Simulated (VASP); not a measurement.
# V4N in VASP: single point with PBEsol

Aim: the single point of V4N with PBEsol.

Program: VASP 6.6.1. These are calculated values, not measurements. Logs are shortened: lines on timing, memory, paths and dates and some standing lists are left out, and cuts for length are marked.

**1. The cell of the first run**

The cell holds a slab with vacuum, 5 atoms: a = 2.562 Å, b = 2.562 Å, c = 25.277 Å, α = 90.00°, β = 90.00°, γ = 109.47°.

**2. Single point, PBEsol**

The input, INCAR:

```
PREC     = Accurate       # precision mode
ENCUT    = 520            # plane-wave cutoff, eV
EDIFF    = 1E-6           # SCF threshold, eV
ISMEAR   = 0              # smearing method
SIGMA    = 0.1            # smearing width, eV
LREAL    = F              # projectors in reciprocal space
LASPH    = T              # aspherical terms in the spheres
NELM     = 80             # most SCF steps
ALGO     = Fast           # electronic algorithm
ISIF     = 2              # what is computed and relaxed
LWAVE    = F              # write WAVECAR
LCHARG   = F              # write CHGCAR
LDIPOL   = T            
IDIPOL   = 3            
DIPOL    = 0.5 0.5 0.495
GGA      = PS             # functional
NBANDS   = 36             # bands
```

The input, KPOINTS:

```
Automatic mesh
0
Gamma
  12 12 1
```

The input, POSCAR:

```
V4N
1.0
    2.5624431093      0.0000000000      0.0000000000
   -0.8541477031      2.4158945320      0.0000000000
    0.0000000000      0.0000000000     25.2766781127
V N
4 1
Direct
    0.5000000000      0.5000000000      0.3362783655
    0.0000000000      0.0000000000      0.4190513481
    0.5000000000      0.5000000000      0.4992195090
    0.0000000000      0.0000000000      0.5878259212
    0.5000000000      1.0000000000      0.6333892397
```

Potentials or basis: VASP PAW PBE potentials, release 64 (V_sv, N).

The run is started by

```
cat potpaw_PBE.64/V_sv/POTCAR potpaw_PBE.64/N/POTCAR > POTCAR
mpirun -np 1 vasp_std > vasp.out
```

OUTCAR:

```text
PREC = Accurate
   ENCUT = 520
   EDIFF = 1E-6
   ISMEAR = 0
   LREAL = F
   LASPH = T
   NELM = 80
   ISIF = 2
   GGA = PS

 ion  position               nearest neighbor table
   1  0.500  0.500  0.336-   2 2.56   2 2.56
   2  0.000  0.000  0.419-   3 2.51   3 2.51   1 2.56   1 2.56   3 2.91   3 2.91
   3  0.500  0.500  0.499-   2 2.51   2 2.51   4 2.68   4 2.68   2 2.91   2 2.91
   4  0.000  0.000  0.588-   5 1.72   5 1.72   3 2.68   3 2.68
   5  0.500  0.000  0.633-   4 1.72   4 1.72

  LATTYP: Found a base centered orthorhombic cell.
 ALAT       =     2.9588544379
 B/A-ratio  =     1.4142135624
 C/A-ratio  =     8.5427244372

  Lattice vectors:

 A1 = (   2.5624431093,   0.0000000000,   0.0000000000)
 A2 = (  -0.8541477031,   2.4158945320,   0.0000000000)
 A3 = (   0.0000000000,   0.0000000000,  25.2766781127)

Analysis of symmetry for initial positions (statically):
=====================================================================
 Subroutine PRICEL returns:
 Original cell was already a primitive cell.

 Routine SETGRP: Setting up the symmetry group for a
 base centered orthorhombic supercell.

 Subroutine GETGRP returns: Found  2 space group operations
 (whereof  2 operations were pure point group operations)
 out of a pool of  8 trial point group operations.

The static configuration has the point symmetry C_2 .

Analysis of symmetry for dynamics (positions and initial velocities):
=====================================================================
 Subroutine PRICEL returns:
 Original cell was already a primitive cell.

 Routine SETGRP: Setting up the symmetry group for a
 base centered orthorhombic supercell.

 Subroutine GETGRP returns: Found  2 space group operations
 (whereof  2 operations were pure point group operations)
 out of a pool of  8 trial point group operations.

The dynamic configuration has the point symmetry C_2 .

 Subroutine INISYM returns: Found  2 space group operations
 (whereof  2 operations are pure point group operations),
 and found     1 'primitive' translations

----------------------------------------------------------------------------------------

                                     Primitive cell

  volume of cell :     156.4776

  direct lattice vectors                    reciprocal lattice vectors
     2.562443109  0.000000000  0.000000000     0.390252567  0.137975118  0.000000000
    -0.854147703  2.415894532  0.000000000     0.000000000  0.413925354  0.000000000
     0.000000000  0.000000000 25.276678113     0.000000000  0.000000000  0.039562161

  length of vectors
     2.562443109  2.562443109 25.276678113     0.413925354  0.413925354  0.039562161

  position of ions in fractional coordinates (direct lattice)
     0.500000000  0.500000000  0.336278366
     0.000000000  0.000000000  0.419051348
     0.500000000  0.500000000  0.499219509
     0.000000000  0.000000000  0.587825921
     0.500000000  0.000000000  0.633389240

  ion indices of the primitive-cell ions
   primitive index   ion index
                 1           1
                 2           2
                 3           3
                 4           4
                 5           5

----------------------------------------------------------------------------------------

 KPOINTS: Automatic mesh

Automatic generation of k-mesh.
 Grid dimensions read from file:
 generate k-points for:   12   12    1

 Generating k-lattice:

  Cartesian coordinates                     Fractional coordinates (reciprocal lattice)
     0.032521047  0.011497927  0.000000000     0.083333333  0.000000000  0.000000000
     0.000000000  0.034493780  0.000000000     0.000000000  0.083333333  0.000000000
     0.000000000  0.000000000  0.039562161     0.000000000  0.000000000  1.000000000

  Length of vectors
     0.034493780  0.034493780  0.039562161

  Shift w.r.t. Gamma in fractional coordinates (k-lattice)
     0.000000000  0.000000000  0.000000000

 Subroutine IBZKPT returns following result:
 ===========================================

 Found     74 irreducible k-points:

 Following reciprocal coordinates:
            Coordinates               Weight
  0.000000  0.000000  0.000000      1.000000
  0.083333  0.000000  0.000000      2.000000
  0.000000  0.083333  0.000000      2.000000
  0.166667  0.000000  0.000000      2.000000
  0.000000  0.166667  0.000000      2.000000
  0.250000  0.000000  0.000000      2.000000
[... 16 lines left out ...]
  0.500000  0.083333  0.000000      2.000000
  0.083333  0.500000  0.000000      2.000000
 [... further k-points ...]
   k-points           NKPTS =     74   k-points in BZ     NKDIM =     74   number of bands    NBANDS=     36
   number of dos      NEDOS =    301   number of ions     NIONS =      5
   total plane-waves  NPLWV =  76800
   dimension x,y,z NGX =    20 NGY =   20 NGZ =  192
   dimension x,y,z NGXF=    40 NGYF=   40 NGZF=  384
   ions per type =               4   1
   NGX,Y,Z   is equivalent  to a cutoff of  12.98, 12.98, 12.63 a.u.
   NGXF,Y,Z  is equivalent  to a cutoff of  25.95, 25.95, 25.26 a.u.
 SYSTEM =  unknown system
   PREC   = accura    normal or accurate (medium, high low for compatibility)
   ISTART =      0    job   : 0-new  1-cont  2-samecut
   ICHARG =      2    charge: 1-file 2-atom 10-const
   ISPIN  =      1    spin polarized calculation?
   LNONCOLLINEAR =      F non collinear calculations
   LSORBIT =      F    spin-orbit coupling
   LASPH  =      T    aspherical Exc in radial PAW
   ENCUT  =  520.0 eV  38.22 Ry    6.18 a.u.   4.76  4.76 47.00*2*pi/ulx,y,z
   NELM   =     80;   NELMIN=  2; NELMDL= -5     # of ELM steps
   EDIFF  = 0.1E-05   stopping-criterion for ELM
   LREAL  =      F    real-space projection
   EDIFFG = 0.1E-04   stopping-criterion for IOM
   NSW    =      0    number of steps for IOM
   IBRION =     -1    ionic relax: 0-MD 1-quasi-New 2-CG
   NFREE  =      0    steps in history (QN), initial steepest desc. (CG)
   ISIF   =      2    stress and relaxation
   ISYM   =      2    0-nonsym 1-usesym 2-fastsym
   POTIM  = 0.5000    time-step for ionic-motion
   TEBEG  =    0.0;   TEEND  =   0.0 temperature during run
   PSTRESS=    0.0 pullay stress
   NELECT =      57.0000    total number of electrons
   NUPDOWN=      -1.0000    fix difference up-down
   EMIN   =  10.00;   EMAX   =-10.00  energy-range for DOS
   EFERMI =   0.00;   METHOD = LEGACY
   ISMEAR =     0;   SIGMA  =   0.10  broadening in eV -4-tet -1-fermi 0-gaus
   EFERMI_NEDOS =   21; number of points for ismear=-14 and -15
   IALGO  =     68    algorithm
   IMIX   =      4    mixing-type and parameters
     AMIX     =   0.40;   BMIX     =  1.00
     AMIX_MAG =   1.60;   BMIX_MAG =  1.00
  volume/ion in A,a.u.               =      31.30       211.19
  Fermi-wavevector in a.u.,A,eV,Ry     =   1.169183  2.209435 18.599004  1.366988
  Thomas-Fermi vector in A             =   2.305659
   LORBIT       =      0    0 simple, 1 ext, 2 COOP (PROOUT), +10 PAW based schemes
   GGA     = PS    functional components
   LHFCALC =     F    Hartree Fock is set to
   AEXX    =    0.0000 exact exchange contribution
   IVDW    =     0    specifies the selected vdW correction
   LEPSILON=     F    determine dielectric tensor
   LRPA    =     F    only Hartree local field effects (RPA)
 non-spin polarized calculation
 RMM-DIIS sequential band-by-band and
 Gauss-broadening in eV      SIGMA  =   0.10
  energy-cutoff  :      520.00
  volume of cell :      156.48
 maximum number of plane-waves:      4274
   NGX =  9   NGY =  9   NGZ = 93

 dipolmoment           0.000000      0.000000     -0.005834 electrons x Angstroem

 number of electron      57.0000009 magnetization

 dipolmoment           0.000000      0.000000      0.077029 electrons x Angstroem

 Free energy of the ion-electron system (eV)
  ---------------------------------------------------
  ext. energy  EPLUGINS =         0.00000000
  ---------------------------------------------------
  free energy    TOTEN  =       -45.49625398 eV

  energy without entropy =      -45.46832294  energy(sigma->0) =      -45.48228846

 E-fermi :  -0.2014     XC(G=0):  -5.6072

 val. band max:       -0.2019458707   @ k =   0.1667   0.0000   0.0000
 cond. band min:      -0.1937629667   @ k =   0.2500   0.0833   0.0000
 fundamental gap:      0.0081829041
 Fermi energy:        -0.2014356563

 k-point     1 :       0.0000    0.0000    0.0000
  band No.  band energies     occupation
      1     -63.8659      2.00000
      2     -63.7982      2.00000
      3     -63.6177      2.00000
      4     -63.4756      2.00000
      5     -38.0500      2.00000
      6     -37.9062      2.00000
[... 28 lines left out ...]
     35       2.0435      0.00000
     36       2.2472      0.00000

 k-point     2 :       0.0833    0.0000    0.0000
  band No.  band energies     occupation
      1     -63.8565      2.00000
      2     -63.7893      2.00000
      3     -63.6083      2.00000
      4     -63.4707      2.00000
      5     -38.0319      2.00000
      6     -37.9000      2.00000
[... 28 lines left out ...]
     35       1.9600      0.00000
     36       2.0151      0.00000

 k-point     3 :       0.0000    0.0833    0.0000
  band No.  band energies     occupation
      1     -63.8577      2.00000
      2     -63.7893      2.00000
      3     -63.6083      2.00000
      4     -63.4707      2.00000
      5     -38.0329      2.00000
      6     -37.9005      2.00000
[... 28 lines left out ...]
     35       2.0111      0.00000
     36       2.1825      0.00000

 k-point     4 :       0.1667    0.0000    0.0000
  band No.  band energies     occupation
      1     -63.8308      2.00000
      2     -63.7651      2.00000
      3     -63.5822      2.00000
      4     -63.4576      2.00000
      5     -37.9818      2.00000
      6     -37.8981      2.00000
[... 28 lines left out ...]
     35       1.9245      0.00000
     36       2.1426      0.00000

 k-point     5 :       0.0000    0.1667    0.0000
  band No.  band energies     occupation
      1     -63.8352      2.00000
      2     -63.7652      2.00000
      3     -63.5823      2.00000
      4     -63.4577      2.00000
      5     -37.9855      2.00000
      6     -37.8876      2.00000
[... 655 lines left out ...]
 k-point    22 :       0.0833    0.4167    0.0000
  band No.  band energies     occupation
      1     -63.7409      2.00000
      2     -63.6652      2.00000
      3     -63.4484      2.00000
      4     -63.4294      2.00000
      5     -38.1302      2.00000
      6     -38.0503      2.00000
[... 28 lines left out ...]
     35       2.4298      0.00000
     36       2.7480      0.00000

 k-point    23 :       0.5000    0.0833    0.0000
  band No.  band energies     occupation
      1     -63.7188      2.00000
      2     -63.6601      2.00000
      3     -63.4481      2.00000
      4     -63.4183      2.00000
      5     -38.5317      2.00000
      6     -38.0927      2.00000
[... 28 lines left out ...]
     35       2.3385      0.00000
     36       2.8585      0.00000

 k-point    24 :       0.0833    0.5000    0.0000
  band No.  band energies     occupation
      1     -63.7355      2.00000
      2     -63.6602      2.00000
      3     -63.4483      2.00000
      4     -63.4183      2.00000
      5     -38.1651      2.00000
      6     -38.0777      2.00000
[... 28 lines left out ...]
     35       2.3980      0.00000
     36       2.7232      0.00000

 [... further k-points ...]

------------------------ aborting loop because EDIFF is reached ----------------------------------------

 vacuum level on the upper side and lower side of the slab       (xc-potential included)         0.951        -1.213

  FORCE on cell =-STRESS in cart. coord.  units (eV):
  Direction    XX          YY          ZZ          XY          YZ          ZX
  --------------------------------------------------------------------------------------
  -------------------------------------------------------------------------------------
  Total        6.4708535      0.7299203     -0.4424674     -1.1246631      0.0000000      0.0000000
  in kB       66.2551967      7.4736681     -4.5304321    -11.5154478      0.0000000      0.0000000
  external PRESSURE =      23.0661442 kB  Pullay stress =       0.0000000 kB

 VOLUME and BASIS-vectors are now :
 -----------------------------------------------------------------------------
  energy-cutoff  :      520.00
  volume of cell :      156.48
      direct lattice vectors                 reciprocal lattice vectors
     2.562443109  0.000000000  0.000000000     0.390252567  0.137975118  0.000000000
    -0.854147703  2.415894532  0.000000000     0.000000000  0.413925354  0.000000000
     0.000000000  0.000000000 25.276678113     0.000000000  0.000000000  0.039562161

 POSITION                                       TOTAL-FORCE (eV/Angst)
 -----------------------------------------------------------------------------------
      0.85415      1.20795      8.50000        -0.000000      0.000000      0.316423
      0.00000      0.00000     10.59223        -0.000000      0.000000     -0.335225
      0.85415      1.20795     12.61861         0.000000      0.000000     -0.008078
      0.00000      0.00000     14.85829         0.000000      0.000000     -0.110362
      1.28122      0.00000     16.00998         0.000000      0.000000      0.137242
 -----------------------------------------------------------------------------------
    total drift:                               -0.000000     -0.000001      0.002611

  FREE ENERGIE OF THE ION-ELECTRON SYSTEM (eV)
  ---------------------------------------------------
  free  energy   TOTEN  =       -45.4962539777 eV

  energy  without entropy=      -45.4683229425  energy(sigma->0) =      -45.48228846

 vacuum level on the upper side and lower side of the slab         6.904         4.710
```

Run time: 7.7 min. Hardware: 1 thread of Intel Xeon 6975P-C (Granite Rapids), shared host; peak memory 0.48 GiB.

Results:

```
Free energy            : -45.4963 eV
Largest force          : 0.335 eV/Å
Band gap on the k mesh : zero (an odd number of electrons rules out a gap without spin polarisation)
```

Forces on the atoms (eV/Å):
```
V    0.000  0.000  0.316
V    0.000  0.000 -0.335
V    0.000  0.000 -0.008
V    0.000  0.000 -0.110
N    0.000  0.000  0.137
```

Caveat: the PAW data sets were made with another functional, which shifts forces and pressure a little; the run has no spin polarisation.
